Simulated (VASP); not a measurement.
Input of a VASP 6.6.1 run:

INCAR

```
ALGO = Normal
EDIFF = 1E-6
ENCUT = 520
GGA = PE
GGA_COMPAT = False
ISIF = 2
ISMEAR = 0
LASPH = True
LCHARG = True
LELF = True
LREAL = False
LVHAR = True
LWAVE = False
NBANDS = 106
NELM = 120
PREC = Accurate
SIGMA = 0.05
```

File KPOINTS:

```
k-points
0
Gamma
  2 2 2
```

The input POSCAR:

```
HfO2
1.0
    0.0000000000      5.3024080000      5.3024080000
    5.3024080000      0.0000000000      5.3024080000
    5.3024080000      5.3024080000      0.0000000000
Hf O
8 16
Direct
   -0.0809813202      0.0672307751     -0.0344385042
   -0.0892729303     -0.0112033061      0.5388950643
   -0.0798395748      0.5691387762     -0.0018947995
   -0.1482706536      0.4898597958      0.5686125059
    0.3975576757      0.0717841781      0.0353569548
    0.4137852085      0.0523428224      0.5213465278
    0.3931589195      0.5540939136      0.0351338486
    0.4454371486      0.5240593519      0.4737778572
    0.0580873822      0.0579746032      0.1934871854
    0.0594203615      0.1639490963      0.5674406798
   -0.0795109505      0.7634558676      0.1782411878
    0.1526348972      0.6739133428      0.6914983721
    0.5959784687      0.1998116705      0.1398306204
    0.5705717101      0.1868673629      0.6032165009
    0.5616158734      0.6407378497      0.1347692407
    0.5875846408      0.4162021293      0.7310858576
    0.2415584580      0.4217762005      0.4553539637
    0.2309577083      0.3615246130      1.0281913425
    0.3783203782      0.9024816649      0.3477406869
    0.2877654832      0.9029044917      0.8459473507
    0.7556387588      0.4902917693      0.3585900972
    0.9284353448      0.3887743078      0.8622014753
    0.7445881192      0.7768636438      0.5726036171
    0.7357480790      0.9084860124      0.8827197945
```

Potentials or basis: VASP PAW PBE potentials, release 64 (Hf_pv, O).

Run with:

```console
$ cat potpaw_PBE.64/Hf_pv/POTCAR potpaw_PBE.64/O/POTCAR > POTCAR
$ mpirun -np 1 vasp_std > vasp.out
```

(1) Estimate the pressure.

(2) Estimate the band gap on the k mesh.

(3) What does it give for the largest force?

## Answers

(1) -9.4 GPa.

(2) 2.66 eV (least direct gap 2.77 eV).

(3) 5.099 eV/Å.

Caveat: the k points lie up to 0.51 Å⁻¹ apart; spin-orbit coupling is left out, which moves the levels of the heavy elements; forces of over 1 eV/Å act on the atoms, so gaps and moduli don't describe the material at rest.

Timing: the PBE single point behind this (24 atoms in its input) took 13 min of wall time on one MPI rank of virtual AMD Turin. The host was shared with other jobs, which can slow a run.
